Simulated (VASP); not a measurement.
MnSe, 2 atoms in the cell. Symmetry: Fm-3m, No. 225, cubic system. The conventional cell has a = 5.448 Å, b = 5.448 Å, c = 5.448 Å, α = 90.00°, β = 90.00°, γ = 90.00°. Mn (site symmetry m-3m) has 6 Se at 2.72 Å within 3.6 Å. Se (site symmetry m-3m) has 6 Mn at 2.72 Å within 3.6 Å. 

| Property | Result |
| --- | --- |
| Program | VASP 6.6.1 |
| Task | single point |
| Functional | LDA |
| Potentials or basis | VASP PAW LDA potentials, release 64 (Mn_pv, Se) |
| Cutoff | 500 eV |
| k mesh | 6 × 6 × 6 |
| Occupations | gaussian, width 0.05 eV |
| Spin | no spin polarisation |
| Hubbard terms | Mn d U = 8.0 eV |
| Dipole correction | no |
| Further INCAR settings | ALGO = Normal; EDIFF = 1e-06; NBANDS = 16 |

Potentials or basis: VASP PAW LDA potentials, release 64 (Mn_pv, Se).

Command:

```bash
$ cat potpaw_LDA.64/Mn_pv/POTCAR potpaw_LDA.64/Se/POTCAR > POTCAR
$ mpirun -np 1 vasp_std > vasp.out
```

Hardware: 1 thread of Intel(R) Xeon(R) Processor (Emerald Rapids), with other jobs on the host.

Task: How long does it take, and how much memory?

Result: Wall time 11 s on 1 thread of Intel(R) Xeon(R) Processor (Emerald Rapids) (shared host), peak memory 0.14 GiB. Counts: scf iterations 21, k points 16.
